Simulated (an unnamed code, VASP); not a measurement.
# AlN in VASP and in the unnamed code

The input INCAR:

```
PREC = Accurate
ENCUT = 600
EDIFF = 1E-6
ISMEAR = 0
SIGMA = 0.1
LREAL = False
LASPH = True
NELM = 120
ALGO = Normal
ISIF = 2
LWAVE = False
LCHARG = False
NBANDS = 11
GGA_COMPAT = False
```

Contents of KPOINTS:

```
Automatic mesh
0
Gamma
  8 8 8
```

Contents of POSCAR:

```
AlN
1.0
    0.0000000000      2.0345180000      2.0345180000
    2.0345180000      0.0000000000      2.0345180000
    2.0345180000      2.0345180000      0.0000000000
Al N
1 1
Direct
    0.5000000000      0.5000000000      0.5000000000
    0.0000000000      0.0000000000      0.0000000000
```

Input for the unnamed code:

```yaml
crystal:
  lattice:
    - [0.0, 2.034518, 2.034518]
    - [2.034518, 0.0, 2.034518]
    - [2.034518, 2.034518, 0.0]
  atoms:
    - { symbol: Al, position: [0.5, 0.5, 0.5] }
    - { symbol: "N", position: [0.0, 0.0, 0.0] }
basis:
  ecutwfc: 420
kpoints:
  mp_grid: { grid: [8, 8, 8] }
hamiltonian:
  xc: lda
  pseudopotentials: { kind: paw, paw: { folder: soft_1 } }
scf:
  occupations: { method: gaussian, width: 0.1 }
output:
  forces: true
  stress: true
  eigenvalues: true
```

Alike in both runs: task single point; functional LDA; k mesh 8 × 8 × 8; occupations gaussian, width 0.1 eV; no spin polarisation.

|  | VASP | unnamed code |
| --- | --- | --- |
| version | VASP 6.6.1 | unnamed code |
| potentials or method | VASP PAW LDA potentials, release 64 (Al, N), cutoff 600 eV | scalar-relativistic, plane waves, PAW |
| valence electrons in the cell | 8 | 8 |

```csv
,VASP,unnamed code,unnamed code less VASP
gap on the k mesh at the Fermi level (eV),4.28,4.29,+0.010
least direct gap on the mesh (eV),5.50,5.48,-0.018
pressure (GPa),-10.6,-11.1,-0.53
```

LDA's correlation is that of Perdew and Zunger in VASP and of Perdew and Wang (1992) in the unnamed code.

Run times:

|  | VASP | unnamed code |
| --- | --- | --- |
| wall time | not given | 0.4 s |
| run on | 1 core | 4 threads |
| processor | Intel Xeon 6975P-C (Granite Rapids) | Intel Xeon Platinum 8259CL (Skylake/Cascade Lake) |
| launch command | `mpirun -np 1 vasp_std > vasp.out` | `dft run input.yaml --threads 4 --pin off --max-ram 10240MiB --backend cpu --events-out ev --progress --plain --runs-dir out` |

Each time is that of a single run on a shared host, so it is rough. A run may also have computed things that aren't shown. The unnamed code was a development build.
